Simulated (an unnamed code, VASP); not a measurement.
**SnSe2: VASP beside the unnamed code**

Contents of POSCAR:

```
SnSe2
1.0
    3.9886010530      0.0000000000      0.0000000000
   -1.9943005265      3.4542298374      0.0000000000
    0.0000000000      0.0000000000     30.0650267632
Sn Se
1 2
Direct
    0.0000000000      0.0000000000      0.2993511388
    0.3333333333      0.6666666667      0.3499932602
    0.6666666667      0.3333333333      0.2487090174
```

Contents of INCAR.step1:

```
SYSTEM = SnSe2
ALGO = Normal
DIPOL = 0.5 0.5 0.299
EDIFF = 1E-4
ENCUT = 520
GGA = PE
IDIPOL = 3
ISMEAR = 0
LASPH = .TRUE.
LCHARG = .FALSE.
LDIPOL = .TRUE.
LREAL = .FALSE.
LWAVE = .TRUE.
NBANDS = 20
NELM = 60
PREC = Accurate
SIGMA = 0.01
```

The input INCAR.step2:

```
SYSTEM = SnSe2
ALGO = Normal
DIPOL = 0.5 0.5 0.299
EDIFF = 1E-6
ENCUT = 520
IDIPOL = 3
ISIF = 2
ISMEAR = 0
ISTART = 1
LASPH = .TRUE.
LCHARG = .FALSE.
LDIPOL = .TRUE.
LMIXTAU = .TRUE.
LREAL = .FALSE.
LWAVE = .FALSE.
METAGGA = R2SCAN
NBANDS = 20
NELM = 60
PREC = Accurate
SIGMA = 0.01
```

Contents of KPOINTS:

```
k-points
0
G
  12 12 1
  0 0 0
```

Input for the unnamed code:

```yaml
crystal:
  lattice:
    - [3.988601053, 0.0, 0.0]
    - [-1.9943005265, 3.4542298374, 0.0]
    - [0.0, 0.0, 30.0650267632]
  atoms:
    - { symbol: Sn, position: [0.0, 0.0, 0.2993511388] }
    - { symbol: Se, position: [0.3333333333, 0.6666666667, 0.3499932602] }
    - { symbol: Se, position: [0.6666666667, 0.3333333333, 0.2487090174] }
  periodic: [true, true, false]
kpoints:
  mp_grid: { grid: [12, 12, 1] }
  band_path:
    path:
      - [0.0, 0.0, 0.0]
      - [0.5, 0.0, 0.0]
      - [0.3333333333, 0.3333333333, 0.0]
      - [0.0, 0.171875, 0.0]
      - [0.0, 0.5, 0.0]
    npoints: 1
hamiltonian:
  xc: r2scan
scf:
  occupations: { method: fixed }
  n_extra_bands: 4
output:
  forces: true
  stress: true
  eigenvalues: true
```

Change from the starting cell: hydrostatic strain +4.0%.

Alike in both runs: task single point; functional r2SCAN; k mesh 12 × 12 × 1; no spin polarisation.

|  | VASP | unnamed code |
| --- | --- | --- |
| version | VASP 6.6.1 | unnamed code |
| potentials or method | VASP PAW PBE potentials, release 64 (Sn_d, Se) | plane waves, PAW |
| plane-wave cutoff (eV) | 520 | 500 |
| occupations | gaussian, width 0.01 eV | fixed |
| valence electrons in the cell | 26 | 46 |

The unnamed code gave:

* gap on the k mesh at the Fermi level (eV): 1.25
* rms of the force components (eV/Å): 0.003

Q: Which values does VASP return?

A: gap on the k mesh at the Fermi level (eV): 1.25; rms of the force components (eV/Å): 0.008.

VASP's potentials were made for PBE, not for r2SCAN. Atom by atom the forces differ by 0.005 eV/Å (rms over components). VASP's potentials hold 26 valence electrons a cell and the unnamed code's 46, so a difference there can come from the potentials and not from the codes.

Cost of the runs:

- unnamed code: 14 s of wall time on 2 threads of an AMD EPYC 7R13 (Zen 3), started by `dft run input.yaml --threads 2 --pin off --max-ram 20275MiB --backend cpu --events-out ev --progress --plain --runs-dir out`.

Each time is that of a single run on a host shared with other jobs, which can slow it. A time includes anything else that the run computed. The unnamed code was a development build. These times show the scale of the cost.
